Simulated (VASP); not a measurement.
Set up this calculation in VASP 6.6.1, as the native input.

| Property | Result |
| --- | --- |
| Task | single point |
| Functional | LDA |
| Potentials or basis | VASP PAW LDA potentials, release 64 (Mn_pv, O) |
| Cutoff | 520 eV |
| k mesh | 11 × 11 × 6 |
| Occupations | fermi-dirac, width 0.03 eV |
| Spin | no spin polarisation |
| Dipole correction | no |
| Further INCAR settings | ALGO = Normal; EDIFF = 1e-06; NBANDS = 20 |

The structure of MnO2 lies in POSCAR:

```
MnO2
1.0
    2.7374130834      0.0000000000      0.0000000000
   -1.3687065417      2.3706692709      0.0000000000
    0.0000000000      0.0000000000      4.4094230071
Mn O
1 2
Direct
    0.0000000000      0.0000000000      0.5000000000
    0.6666666667      0.3333333333      0.2937074300
    0.3333333333      0.6666666667      0.7062925700
```

These files were run (other wordings do the same):

INCAR

```
PREC = Accurate
ENCUT = 520
EDIFF = 1E-6
ISMEAR = -1
SIGMA = 0.03
LREAL = F
LASPH = T
NELM = 80
ALGO = Normal
ISIF = 2
LWAVE = F
LCHARG = T
GGA = CA
LELF = T
LVHAR = T
NBANDS = 20
```

KPOINTS

```
regular mesh
0
Gamma
  11 11 6
```

Potentials or basis: VASP PAW LDA potentials, release 64 (Mn_pv, O).

Launch:

```bash
$ cat potpaw_LDA.64/Mn_pv/POTCAR potpaw_LDA.64/O/POTCAR > POTCAR
$ mpirun -np 1 vasp_std > vasp.out
```

Results of the run:

```
Pressure               : 12.7 GPa
Largest force          : 1.321 eV/Å
Band gap on the k mesh : zero (an odd number of electrons rules out a gap without spin polarisation)
```

Caveat: the cell stands under pressure; an odd number of electrons without spin polarisation forces a metal; a magnetic or distorted state may lie lower; the run has no spin polarisation; semilocal functionals often make such compounds metallic where correlation or magnetic order opens a gap, which also shifts bond lengths.

Run time: 34 s on 1 thread of AMD EPYC 7R13 Processor (Zen 3), on a shared host, peak memory 0.13 GiB.
